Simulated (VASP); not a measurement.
Crystal: Te.

```xyz
1
Lattice="-1.9354 1.9354 1.9354 1.9354 -1.9354 1.9354 1.9354 1.9354 -1.9354" Properties=species:S:1:pos:R:3 pbc="T T T"
Te    0.0000    0.0000    0.0000
```

This isn't the form of Te at room conditions, which is trigonal, of chains.

| Item | Value |
| --- | --- |
| Program | VASP 6.6.1 |
| Task | relaxation of cell and atoms |
| Functional | LDA |
| Potentials or basis | VASP PAW LDA potentials, release 64 (Te) |
| Cutoff | 600 eV |
| k mesh | 15 × 15 × 15 |
| Occupations | fermi-dirac, width 0.1 eV |
| Spin | no spin polarisation |

At the start: pressure -4.6 GPa; volume 29.00 Å³/atom.

How do energy, volume and symmetry change on relaxing?

Over 3 steps the energy falls by 35.8 meV/atom and the volume is 26.69 Å³/atom (-8.0 %); space group Im-3m (No. 229, to 0.1 Å) before and after.

Step by step:
| step | energy change (eV) | largest force (eV/Å) | pressure (GPa) | volume (Å³) |
| --- | --- | --- | --- | --- |
| 1 | 0.0000 | 0.0000 | -4.59 | 29.00 |
| 2 | -0.0266 | 0.0000 | 2.93 | 25.65 |
| 3 | -0.0358 | 0.0000 | -0.01 | 26.69 |

Final structure:
```xyz
1
Lattice="-1.8827 1.8827 1.8827 1.8827 -1.8827 1.8827 1.8827 1.8827 -1.8827" Properties=species:S:1:pos:R:3 pbc="T T T"
Te    0.0000    0.0000    0.0000
```

Cost: the LDA cell relaxation behind this took 1.7 min on one MPI rank of AMD EPYC 7R43 (Zen 3). The command was `mpirun -np 1 vasp_std > vasp.out`. The host was shared, so the time is rough.
